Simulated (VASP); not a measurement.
Here is a VASP 6.6.1 calculation.

POSCAR

```
Mo
1.0
   -1.5395359857      1.5395359857      1.5395359857
    1.5395359857     -1.5395359857      1.5395359857
    1.5395359857      1.5395359857     -1.5395359857
Mo
1
Direct
    0.0000000000      0.0000000000      0.0000000000
```

INCAR.step1

```
PREC     = Accurate       # precision mode
ENCUT    = 550            # plane-wave cutoff, eV
ISMEAR   = 0              # smearing method
SIGMA    = 0.1            # smearing width, eV
LREAL    = F              # projectors in reciprocal space
LASPH    = T              # aspherical terms in the spheres
NELM     = 120            # most SCF steps
NBANDS   = 13             # bands
GGA      = PE             # functional
ALGO     = Normal         # electronic algorithm
EDIFF    = 1E-5           # SCF threshold, eV
LWAVE    = T              # write WAVECAR
LCHARG   = F              # write CHGCAR
GGA_COMPAT= F
```

File INCAR.step2:

```
PREC     = Accurate       # precision mode
ENCUT    = 550            # plane-wave cutoff, eV
EDIFF    = 1E-6           # SCF threshold, eV
ISMEAR   = 0              # smearing method
SIGMA    = 0.1            # smearing width, eV
LREAL    = F              # projectors in reciprocal space
LASPH    = T              # aspherical terms in the spheres
NELM     = 120            # most SCF steps
ALGO     = Normal         # electronic algorithm
ISIF     = 2              # what is computed and relaxed
LWAVE    = F              # write WAVECAR
LCHARG   = T              # write CHGCAR
METAGGA  = R2SCAN         # meta-GGA
LMIXTAU  = T            
LUSE_VDW = T            
IVDW_NL  = 2            
BPARAM   = 11.95        
CPARAM   = 0.0093       
LELF     = T              # ELF
LVHAR    = T            
NBANDS   = 13             # bands
ISTART   = 1            
GGA_COMPAT= F
```

File KPOINTS:

```
regular mesh
0
Gamma
  18 18 18
```

Potentials or basis: VASP PAW PBE potentials, release 64 (Mo_sv).

Run with:

```sh
$ cat potpaw_PBE.64/Mo_sv/POTCAR > POTCAR
$ cp INCAR.step1 INCAR
$ mpirun -np 1 vasp_std > vasp.out
$ cp INCAR.step2 INCAR
$ mpirun -np 1 vasp_std > vasp.out
```

(1) What does it give for the pressure?

(2) Estimate the band gap on the k mesh.

Results:

(1) 21.3 GPa.

(2) zero (bands 7 and 8 overlap by 6.13 eV).

Caveat: the cell stands under pressure; the PAW data sets were made with another functional, which shifts forces and pressure a little.

Run time: the VASP run behind this took 2.1 min of wall time on one MPI rank of AMD EPYC (Zen 3). The host was shared, so the time is rough.
